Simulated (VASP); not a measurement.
# Se: single point with PBEsol

Crystal: Se.

```xyz
1
Lattice="-1.3495 1.3495 1.3495 1.3495 -1.3495 1.3495 1.3495 1.3495 -1.3495" Properties=species:S:1:pos:R:3 pbc="T T T"
Se    0.0000    0.0000    0.0000
```

This isn't the form of Se at room conditions, which is trigonal, of chains.

```yaml
Program: VASP 6.6.1
Task: single point
Functional: PBEsol
Potentials_or_basis: VASP PAW PBE potentials, release 64 (Se)
Cutoff: 500 eV
k_mesh: 20 × 20 × 20
Occupations: gaussian, width 0.1 eV
Spin: no spin polarisation
```

```
Pressure               : 255.2 GPa
Band gap on the k mesh : zero (bands 3 and 4 overlap by 18.69 eV)
```

Levels at points of the mesh, in eV from the Fermi level:
| k point | band 1 | band 2 | band 3 | band 4 | band 5 | band 6 |
| --- | --- | --- | --- | --- | --- | --- |
| (0.00, 0.00, 0.00) | -26.21 | 9.03 | 9.03 | 9.03 | 14.53 | 14.53 |
| (0.50, 0.00, 0.00) | -16.50 | -15.04 | 0.71 | 4.32 | 7.04 | 8.57 |
| (0.50, 0.50, 0.50) | -7.25 | -7.25 | -7.25 | -6.94 | -0.76 | -0.76 |

It took 12 s on 1 thread of Intel Xeon 8259CL, on a shared host, peak memory 0.14 GiB.

Caveat: the cell stands under pressure; the PAW data sets were made with another functional, which shifts forces and pressure a little.
